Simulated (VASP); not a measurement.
# KBr (Fm-3m) in VASP: further runs

KBr is run at these levels: PBE; tasks: single point.

Everything below comes from runs of VASP 6.6.1. Logs are shortened: lines on timing, memory, paths and dates and some standing lists are left out, and cuts for length are marked.

## (1) The cell of the first run

Symmetry: Fm-3m, No. 225, cubic system. Conventional cell: a = 6.703 Å, b = 6.703 Å, c = 6.703 Å, α = 90.00°, β = 90.00°, γ = 90.00°. K (site symmetry m-3m) has 6 Br at 3.35 Å within 4.4 Å. Within 4.4 Å of Br (site symmetry m-3m) lie 6 K at 3.35 Å.

## (2) Single point, PBE

Contents of INCAR:

```
SYSTEM = KBr
  PREC = Accurate
  ENCUT = 500
  EDIFF = 1E-6
  ISMEAR = 0
  SIGMA = 0.02
  LREAL = .FALSE.
  LASPH = .TRUE.
  NELM = 120
  ALGO = Normal
  ISIF = 2
  LWAVE = .FALSE.
  LCHARG = .FALSE.
  GGA = PE
  NBANDS = 15
  GGA_COMPAT = .FALSE.
```

Contents of KPOINTS:

```
Automatic mesh
0
G
  6 6 6
  0 0 0
```

Contents of POSCAR:

```
KBr
1.0
    0.0000000000      3.3516785880      3.3516785880
    3.3516785880      0.0000000000      3.3516785880
    3.3516785880      3.3516785880      0.0000000000
K Br
1 1
Direct
    0.0000000000      0.0000000000      0.0000000000
    0.5000000000      0.5000000000      0.5000000000
```

Potentials or basis: VASP PAW PBE potentials, release 64 (K_sv, Br).

The run is started by

```console
$ cat potpaw_PBE.64/K_sv/POTCAR potpaw_PBE.64/Br/POTCAR > POTCAR
$ mpirun -np 1 vasp_std > vasp.out
```

OUTCAR:

```text
SYSTEM = KBr
   PREC = Accurate
   ENCUT = 500
   EDIFF = 1E-6
   ISMEAR = 0
   LREAL = .FALSE.
   LASPH = .TRUE.
   NELM = 120
   ISIF = 2
   GGA = PE

 ion  position               nearest neighbor table
   1  0.000  0.000  0.000-
   2  0.500  0.500  0.500-

  LATTYP: Found a face centered cubic cell.
 ALAT       =     6.7033571760

  Lattice vectors:

 A1 = (   0.0000000000,   3.3516785880,   3.3516785880)
 A2 = (   3.3516785880,   0.0000000000,   3.3516785880)
 A3 = (   3.3516785880,   3.3516785880,   0.0000000000)

Analysis of symmetry for initial positions (statically):
=====================================================================
 Subroutine PRICEL returns:
 Original cell was already a primitive cell.

 Routine SETGRP: Setting up the symmetry group for a
 face centered cubic supercell.

 Subroutine GETGRP returns: Found 48 space group operations
 (whereof 48 operations were pure point group operations)
 out of a pool of 48 trial point group operations.

The static configuration has the point symmetry O_h .

Analysis of symmetry for dynamics (positions and initial velocities):
=====================================================================
 Subroutine PRICEL returns:
 Original cell was already a primitive cell.

 Routine SETGRP: Setting up the symmetry group for a
 face centered cubic supercell.

 Subroutine GETGRP returns: Found 48 space group operations
 (whereof 48 operations were pure point group operations)
 out of a pool of 48 trial point group operations.

The dynamic configuration has the point symmetry O_h .

 Subroutine INISYM returns: Found 48 space group operations
 (whereof 48 operations are pure point group operations),
 and found     1 'primitive' translations

----------------------------------------------------------------------------------------

                                     Primitive cell

  volume of cell :      75.3038

  direct lattice vectors                    reciprocal lattice vectors
     0.000000000  3.351678588  3.351678588    -0.149178982  0.149178982  0.149178982
     3.351678588  0.000000000  3.351678588     0.149178982 -0.149178982  0.149178982
     3.351678588  3.351678588  0.000000000     0.149178982  0.149178982 -0.149178982

  length of vectors
     4.739989316  4.739989316  4.739989316     0.258385576  0.258385576  0.258385576

  position of ions in fractional coordinates (direct lattice)
     0.000000000  0.000000000  0.000000000
     0.500000000  0.500000000  0.500000000

  ion indices of the primitive-cell ions
   primitive index   ion index
                 1           1
                 2           2

----------------------------------------------------------------------------------------

 KPOINTS: Automatic mesh

Automatic generation of k-mesh.
 Grid dimensions read from file:
 generate k-points for:    6    6    6

 Generating k-lattice:

  Cartesian coordinates                     Fractional coordinates (reciprocal lattice)
    -0.024863164  0.024863164  0.024863164     0.166666667  0.000000000  0.000000000
     0.024863164 -0.024863164  0.024863164     0.000000000  0.166666667  0.000000000
     0.024863164  0.024863164 -0.024863164     0.000000000  0.000000000  0.166666667

  Length of vectors
     0.043064263  0.043064263  0.043064263

  Shift w.r.t. Gamma in fractional coordinates (k-lattice)
     0.000000000  0.000000000  0.000000000

 Subroutine IBZKPT returns following result:
 ===========================================

 Found     16 irreducible k-points:

 Following reciprocal coordinates:
            Coordinates               Weight
  0.000000  0.000000  0.000000      1.000000
  0.166667  0.000000  0.000000      8.000000
  0.333333  0.000000  0.000000      8.000000
  0.500000  0.000000  0.000000      4.000000
  0.166667  0.166667  0.000000      6.000000
  0.333333  0.166667  0.000000     24.000000
[... 8 lines left out ...]
 -0.333333  0.333333  0.166667     24.000000
 -0.333333  0.500000  0.166667     12.000000
   k-points           NKPTS =     16   k-points in BZ     NKDIM =     16   number of bands    NBANDS=     15
   number of dos      NEDOS =    301   number of ions     NIONS =      2
   total plane-waves  NPLWV =  46656
   dimension x,y,z NGX =    36 NGY =   36 NGZ =   36
   dimension x,y,z NGXF=    72 NGYF=   72 NGZF=   72
   ions per type =               1   1
   NGX,Y,Z   is equivalent  to a cutoff of  12.63, 12.63, 12.63 a.u.
   NGXF,Y,Z  is equivalent  to a cutoff of  25.25, 25.25, 25.25 a.u.
 SYSTEM =  KBr
   PREC   = accura    normal or accurate (medium, high low for compatibility)
   ISTART =      0    job   : 0-new  1-cont  2-samecut
   ICHARG =      2    charge: 1-file 2-atom 10-const
   ISPIN  =      1    spin polarized calculation?
   LNONCOLLINEAR =      F non collinear calculations
   LSORBIT =      F    spin-orbit coupling
   LASPH  =      T    aspherical Exc in radial PAW
   ENCUT  =  500.0 eV  36.75 Ry    6.06 a.u.   8.64  8.64  8.64*2*pi/ulx,y,z
   NELM   =    120;   NELMIN=  2; NELMDL= -5     # of ELM steps
   EDIFF  = 0.1E-05   stopping-criterion for ELM
   LREAL  =      F    real-space projection
   EDIFFG = 0.1E-04   stopping-criterion for IOM
   NSW    =      0    number of steps for IOM
   IBRION =     -1    ionic relax: 0-MD 1-quasi-New 2-CG
   NFREE  =      0    steps in history (QN), initial steepest desc. (CG)
   ISIF   =      2    stress and relaxation
   ISYM   =      2    0-nonsym 1-usesym 2-fastsym
   POTIM  = 0.5000    time-step for ionic-motion
   TEBEG  =    0.0;   TEEND  =   0.0 temperature during run
   PSTRESS=    0.0 pullay stress
   NELECT =      16.0000    total number of electrons
   NUPDOWN=      -1.0000    fix difference up-down
   EMIN   =  10.00;   EMAX   =-10.00  energy-range for DOS
   EFERMI =   0.00;   METHOD = LEGACY
   ISMEAR =     0;   SIGMA  =   0.02  broadening in eV -4-tet -1-fermi 0-gaus
   EFERMI_NEDOS =   21; number of points for ismear=-14 and -15
   IALGO  =     38    algorithm
   IMIX   =      4    mixing-type and parameters
     AMIX     =   0.40;   BMIX     =  1.00
     AMIX_MAG =   1.60;   BMIX_MAG =  1.00
  volume/ion in A,a.u.               =      37.65       254.09
  Fermi-wavevector in a.u.,A,eV,Ry     =   0.976883  1.846041 12.984040  0.954300
  Thomas-Fermi vector in A             =   2.107537
   LORBIT       =      0    0 simple, 1 ext, 2 COOP (PROOUT), +10 PAW based schemes
   GGA     = PE    functional components
   LHFCALC =     F    Hartree Fock is set to
   AEXX    =    0.0000 exact exchange contribution
   IVDW    =     0    specifies the selected vdW correction
   LEPSILON=     F    determine dielectric tensor
   LRPA    =     F    only Hartree local field effects (RPA)
 non-spin polarized calculation
 Gauss-broadening in eV      SIGMA  =   0.02
  energy-cutoff  :      500.00
  volume of cell :       75.30
 maximum number of plane-waves:      1932
 NGX is ok and might be reduce to    36
   NGX = 17   NGY = 17   NGZ = 17

 number of electron      16.0000001 magnetization

 Free energy of the ion-electron system (eV)
  ---------------------------------------------------
  ext. energy  EPLUGINS =         0.00000000
  ---------------------------------------------------
  free energy    TOTEN  =        -6.22349528 eV

  energy without entropy =       -6.22349528  energy(sigma->0) =       -6.22349528

 E-fermi :  -1.8058     XC(G=0):  -7.1863

 val. band max:       -1.9189773373   @ k =   0.0000   0.0000   0.0000
 cond. band min:       2.3930470560   @ k =   0.0000   0.0000   0.0000
 fundamental gap:      4.3120243933
 Fermi energy:        -1.8058198893

 k-point     1 :       0.0000    0.0000    0.0000
  band No.  band energies     occupation
      1     -29.8028      2.00000
      2     -14.1569      2.00000
      3     -13.2762      2.00000
      4     -13.2762      2.00000
      5     -13.2762      2.00000
      6      -1.9190      2.00000
      7      -1.9190      2.00000
      8      -1.9190      2.00000
      9       2.3930      0.00000
     10       5.6712      0.00000
     11       5.6712      0.00000
     12       5.6712      0.00000
     13       6.4657      0.00000
     14       6.4657      0.00000
     15       9.5593      0.00000

 k-point     2 :       0.1667    0.0000    0.0000
  band No.  band energies     occupation
      1     -29.8017      2.00000
      2     -14.2059      2.00000
      3     -13.2774      2.00000
      4     -13.2774      2.00000
      5     -13.2122      2.00000
      6      -2.2557      2.00000
      7      -1.9975      2.00000
      8      -1.9975      2.00000
      9       3.0205      0.00000
     10       5.5220      0.00000
     11       5.9808      0.00000
     12       5.9808      0.00000
     13       6.7964      0.00000
     14       6.7964      0.00000
     15      10.3919      0.00000

 k-point     3 :       0.3333    0.0000    0.0000
  band No.  band energies     occupation
      1     -29.7995      2.00000
      2     -14.2887      2.00000
      3     -13.2799      2.00000
      4     -13.2799      2.00000
      5     -13.0988      2.00000
      6      -2.7859      2.00000
      7      -2.1456      2.00000
      8      -2.1456      2.00000
      9       4.1370      0.00000
     10       5.6910      0.00000
     11       6.8074      0.00000
     12       6.8074      0.00000
     13       7.6308      0.00000
     14       7.6308      0.00000
     15       9.3163      0.00000

 k-point     4 :       0.5000    0.0000    0.0000
  band No.  band energies     occupation
      1     -29.7985      2.00000
      2     -14.3249      2.00000
      3     -13.2811      2.00000
      4     -13.2811      2.00000
      5     -13.0472      2.00000
      6      -3.0084      2.00000
      7      -2.2158      2.00000
      8      -2.2158      2.00000
      9       4.5708      0.00000
     10       6.1377      0.00000
     11       7.7154      0.00000
     12       7.7154      0.00000
     13       8.0076      0.00000
     14       8.0076      0.00000
     15       8.7078      0.00000
[... 163 lines left out ...]
 k-point    14 :       0.5000    0.3333    0.1667
  band No.  band energies     occupation
      1     -29.7982      2.00000
      2     -14.2186      2.00000
      3     -13.3084      2.00000
      4     -13.2937      2.00000
      5     -13.1601      2.00000
      6      -2.7195      2.00000
      7      -2.2682      2.00000
      8      -2.2307      2.00000
      9       4.9100      0.00000
     10       4.9649      0.00000
     11       6.8188      0.00000
     12       7.6714      0.00000
     13       7.6933      0.00000
     14       7.8507      0.00000
     15       8.8538      0.00000

 k-point    15 :      -0.3333    0.3333    0.1667
  band No.  band energies     occupation
      1     -29.7975      2.00000
      2     -14.2082      2.00000
      3     -13.3163      2.00000
      4     -13.3054      2.00000
      5     -13.1570      2.00000
      6      -2.6857      2.00000
      7      -2.4096      2.00000
      8      -2.2807      2.00000
      9       5.2093      0.00000
     10       5.5940      0.00000
     11       6.4369      0.00000
     12       7.0724      0.00000
     13       8.2642      0.00000
     14       8.5401      0.00000
     15       8.8897      0.00000

 k-point    16 :      -0.3333    0.5000    0.1667
  band No.  band energies     occupation
      1     -29.7972      2.00000
      2     -14.1410      2.00000
      3     -13.3391      2.00000
      4     -13.3168      2.00000
      5     -13.2147      2.00000
      6      -2.5827      2.00000
      7      -2.3559      2.00000
      8      -2.3387      2.00000
      9       4.6744      0.00000
     10       5.8128      0.00000
     11       6.2532      0.00000
     12       7.1401      0.00000
     13       7.9447      0.00000
     14       8.7154      0.00000
     15       9.1670      0.00000

------------------------ aborting loop because EDIFF is reached ----------------------------------------

  FORCE on cell =-STRESS in cart. coord.  units (eV):
  Direction    XX          YY          ZZ          XY          YZ          ZX
  --------------------------------------------------------------------------------------
  -------------------------------------------------------------------------------------
  Total        0.0191762      0.0191762      0.0191762      0.0000000      0.0000000      0.0000000
  in kB        0.4079953      0.4079953      0.4079953      0.0000000      0.0000000      0.0000000
  external PRESSURE =       0.4079953 kB  Pullay stress =       0.0000000 kB

 VOLUME and BASIS-vectors are now :
 -----------------------------------------------------------------------------
  energy-cutoff  :      500.00
  volume of cell :       75.30
      direct lattice vectors                 reciprocal lattice vectors
     0.000000000  3.351678588  3.351678588    -0.149178982  0.149178982  0.149178982
     3.351678588  0.000000000  3.351678588     0.149178982 -0.149178982  0.149178982
     3.351678588  3.351678588  0.000000000     0.149178982  0.149178982 -0.149178982

 POSITION                                       TOTAL-FORCE (eV/Angst)
 -----------------------------------------------------------------------------------
      0.00000      0.00000      0.00000         0.000000     -0.000000     -0.000000
      3.35168      3.35168      3.35168        -0.000000      0.000000      0.000000
 -----------------------------------------------------------------------------------
    total drift:                                0.000000      0.000000      0.000000

  FREE ENERGIE OF THE ION-ELECTRON SYSTEM (eV)
  ---------------------------------------------------
  free  energy   TOTEN  =        -6.2234952755 eV

  energy  without entropy=       -6.2234952755  energy(sigma->0) =       -6.22349528
```

Run time: 18 s. Hardware: 1 thread of Intel Xeon Platinum 8488C (Sapphire Rapids), shared host; peak memory 0.2 GiB.

What came out:

- Free energy: -6.2235 eV
- Pressure: 0.0 GPa
- Band gap on the k mesh: 4.31 eV

## (3) Single point, PBE

Contents of INCAR:

```
PREC     = Accurate       # precision mode
ENCUT    = 500            # plane-wave cutoff, eV
EDIFF    = 1E-6           # SCF threshold, eV
ISMEAR   = 0              # smearing method
SIGMA    = 0.02           # smearing width, eV
LREAL    = False          # projectors in reciprocal space
LASPH    = True           # aspherical terms in the spheres
NELM     = 120            # most SCF steps
ALGO     = Normal         # electronic algorithm
ISIF     = 2              # what is computed and relaxed
LWAVE    = False          # write WAVECAR
LCHARG   = False          # write CHGCAR
GGA      = PE             # functional
NBANDS   = 15             # bands
GGA_COMPAT= False
```

Contents of KPOINTS:

```
Automatic mesh
0
Gamma
  6 6 6
```

POSCAR is that of step 2.

Potentials or basis: VASP PAW PBE potentials, release 64 (K_sv, Br).

The run is started by

```console
$ cat potpaw_PBE.64/K_sv/POTCAR potpaw_PBE.64/Br/POTCAR > POTCAR
$ mpirun -np 1 vasp_std > vasp.out
```

Run time: 18 s. Hardware: 1 thread of Intel Xeon Platinum 8488C (Sapphire Rapids), shared host; peak memory 0.21 GiB.

The run converged. Its results:

| Quantity | Value |
| --- | --- |
| Free energy | -6.2235 eV |
| Pressure | 0.0 GPa |
| Band gap on the k mesh | 4.31 eV |

Levels at points of the mesh, in eV from the valence-band top:
| k point | band 5 | band 6 | band 7 | band 8 | band 9 | band 10 | band 11 | band 12 |
| --- | --- | --- | --- | --- | --- | --- | --- | --- |
| (0.00, 0.00, 0.00) | -11.36 | 0.00 | 0.00 | 0.00 | 4.31 | 7.59 | 7.59 | 7.59 |
| (0.50, 0.00, 0.00) | -11.13 | -1.09 | -0.30 | -0.30 | 6.49 | 8.06 | 9.63 | 9.63 |
| (0.50, 0.50, 0.00) | -11.39 | -0.76 | -0.27 | -0.27 | 5.91 | 7.03 | 9.25 | 9.29 |

## (4) Single point, PBE

This run uses another cell than the first one, of 38.74 Å³/atom.

Contents of INCAR:

```
SYSTEM = KBr
PREC = Accurate
ENCUT = 500
EDIFF = 1E-6
ISMEAR = 0
SIGMA = 0.1
LREAL = .False.
LASPH = .True.
NELM = 120
ALGO = Normal
ISIF = 2
LWAVE = .False.
LCHARG = .True.
GGA = PE
LELF = .True.
LVHAR = .True.
NBANDS = 15
GGA_COMPAT = .False.
```

Contents of KPOINTS:

```
regular mesh
0
Gamma
  6 6 6
  0 0 0
```

Contents of POSCAR:

```
KBr
1.0
    0.0000000000      3.3836150823      3.3836150823
    3.3836150823      0.0000000000      3.3836150823
    3.3836150823      3.3836150823      0.0000000000
K Br
1 1
Direct
    0.0000000000      0.0000000000      0.0000000000
    0.5000000000      0.5000000000      0.5000000000
```

The run is started by

```console
$ cat potpaw_PBE.64/K_sv/POTCAR potpaw_PBE.64/Br/POTCAR > POTCAR
$ mpirun -np 1 vasp_std > vasp.out
```

Run time: 22 s. Hardware: 1 thread of Intel Xeon Platinum 8488C (Sapphire Rapids), shared host; peak memory 0.2 GiB.

The run converged. Its results:

| Quantity | Value |
| --- | --- |
| Free energy | -6.2217 eV |
| Pressure | -0.3 GPa |
| Band gap on the k mesh | 4.24 eV |

Levels at points of the mesh, in eV from the valence-band top:
| k point | band 4 | band 5 | band 6 | band 7 | band 8 | band 9 | band 10 | band 11 | band 12 | band 13 |
| --- | --- | --- | --- | --- | --- | --- | --- | --- | --- | --- |
| (0.00, 0.00, 0.00) | -11.42 | -11.42 | 0.00 | 0.00 | 0.00 | 4.24 | 7.58 | 7.58 | 7.58 | 8.36 |
| (0.50, 0.00, 0.00) | -11.43 | -11.20 | -1.04 | -0.28 | -0.28 | 6.43 | 7.94 | 9.55 | 9.55 | 9.83 |
| (0.50, 0.50, 0.00) | -11.45 | -11.45 | -0.74 | -0.26 | -0.26 | 5.93 | 6.93 | 9.10 | 9.23 | 9.40 |
